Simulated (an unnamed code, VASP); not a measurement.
# One calculation of Si3N4, two programs

```
CELL_PARAMETERS angstrom
0.00000 3.84543 3.84543
3.84543 0.00000 3.84543
3.84543 3.84543 0.00000
ATOMIC_POSITIONS crystal
Si 0.62500 0.62500 0.12500
Si 0.62500 0.12500 0.62500
Si 0.12500 0.62500 0.62500
Si 0.62500 0.62500 0.62500
Si 0.25000 0.25000 0.25000
Si 0.00000 0.00000 0.00000
N 0.86757 0.86757 0.86757
N 0.85271 0.38243 0.38243
N 0.38243 0.38243 0.85271
N 0.38243 0.85271 0.38243
N 0.86757 0.86757 0.39729
N 0.86757 0.39729 0.86757
N 0.38243 0.38243 0.38243
N 0.39729 0.86757 0.86757
```

Alike in both runs: functional LDA; k mesh 6 × 6 × 6; occupations gaussian, width 0.02 eV; no spin polarisation.

The unnamed code relaxed the structure, and its values are those at the end. VASP's run is a single point on that final structure, the one shown.

|  | VASP | unnamed code |
| --- | --- | --- |
| version | VASP 6.6.1 | unnamed code |
| potentials or method | VASP PAW LDA potentials, release 64 (Si, N), cutoff 600 eV | scalar-relativistic, plane waves, PAW |
| valence electrons in the cell | 64 | 64 |

```csv
,VASP,unnamed code,unnamed code less VASP
gap on the k mesh at the Fermi level (eV),3.35,3.36,+0.011
least direct gap on the mesh (eV),3.38,3.39,+0.013
pressure (GPa),0.6,0.0,-0.63
rms of the force components (eV/Å),0.006,0.000,-0.0063
```

LDA's correlation is that of Perdew and Zunger in VASP and of Perdew and Wang (1992) in the unnamed code.

Time and hardware:

|  | unnamed code | VASP |
| --- | --- | --- |
| wall time | 3.9 s | not given |
| run on | 8 threads | 1 core |
| processor | Intel Xeon Platinum 8488C (Sapphire Rapids) | Intel Xeon 8259CL |
| launch command | `dft run input.yaml --threads 8 --pin off --max-ram 22528MiB --backend cpu --events-out ev --progress --plain --runs-dir out` | `mpirun -np 1 vasp_std > vasp.out` |

Each run was timed once on a host shared with other jobs, which can slow it. The unnamed code's time covers its whole relaxation, of 4 steps. The unnamed code was a development build.
